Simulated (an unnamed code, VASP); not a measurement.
**Two plane-wave programs on BeTe**

Contents of POSCAR:

```
BeTe
1.0
    0.0000000000      2.8286228760      2.8286228760
    2.8286228760      0.0000000000      2.8286228760
    2.8286228760      2.8286228760      0.0000000000
Be Te
1 1
Direct
    0.0000000000      0.0000000000      0.0000000000
    0.2500000000      0.2500000000      0.2500000000
```

File INCAR.step1:

```
  PREC = Accurate
  ENCUT = 520
  EDIFF = 1E-5
  ISMEAR = 0
  SIGMA = 0.01
  LREAL = False
  LASPH = True
  NELM = 80
  ALGO = Normal
  ISIF = 2
  LWAVE = True
  LCHARG = False
  GGA = PE
  NBANDS = 11
```

INCAR.step2

```
  PREC = Accurate
  ENCUT = 520
  EDIFF = 1E-7
  ISMEAR = 0
  SIGMA = 0.01
  LREAL = False
  LASPH = True
  NELM = 80
  ALGO = Normal
  ISIF = 2
  LWAVE = False
  LCHARG = False
  GGA = PE
  LHFCALC = True
  HFSCREEN = 0.2079
  PRECFOCK = Normal
  ISTART = 1
  NBANDS = 11
```

KPOINTS

```
Automatic mesh
0
Gamma
  6 6 6
```

Input for the unnamed code:

```yaml
crystal:
  lattice:
    - [0.0, 2.828622876, 2.828622876]
    - [2.828622876, 0.0, 2.828622876]
    - [2.828622876, 2.828622876, 0.0]
  atoms:
    - { symbol: Be, position: [0.0, 0.0, 0.0] }
    - { symbol: Te, position: [0.25, 0.25, 0.25] }
kpoints:
  mp_grid: { grid: [6, 6, 6] }
  band_path:
    path:
      - [0.0, 0.0, 0.0]
      - [-0.5, -0.5, 0.0]
      - [-0.375, -0.375, 0.25]
      - [-0.375, 0.0, 0.375]
      - [0.0, 0.0, 0.5]
      - [-0.5, -0.25, 0.25]
      - [0.0, 0.5, 0.5]
    npoints: 1
hamiltonian:
  xc: hse06
scf:
  occupations: { method: fixed }
  n_extra_bands: 4
output:
  forces: true
  stress: true
  eigenvalues: true
```

Alike in both runs: task single point; functional HSE06; k mesh 6 × 6 × 6; no spin polarisation.

```csv
,VASP,unnamed code
version,VASP 6.6.1,unnamed code
potentials or method,"VASP PAW PBE potentials, release 64 (Be, Te)","plane waves, PAW"
plane-wave cutoff (eV),520,420
occupations,"gaussian, width 0.01 eV",fixed
valence electrons in the cell,8,18
```

The unnamed code gave:

```
gap on the k mesh at the Fermi level (eV) : 2.69
pressure (GPa)                            : -0.8
```

Task: What did VASP give for the same quantities?

Result: gap on the k mesh at the Fermi level (eV): 2.67; pressure (GPa): -0.9.

VASP's potentials hold 8 valence electrons a cell and the unnamed code's 18, so a difference there can come from the potentials and not from the codes. The unnamed code's warnings: stress exchange threshold loose, stress scf threshold loose.

Neither program's run includes spin-orbit coupling.

Run times:

- unnamed code: 30 s of wall time on 4 threads of an Arm Neoverse V1, started by `dft run input.yaml --threads 4 --pin off --max-ram 4608MiB --backend cpu --events-out ev --progress --plain --runs-dir out`.

Each run was timed once on a host shared with other jobs, which can slow it. A time includes anything else that the run computed. The unnamed code was a development build.
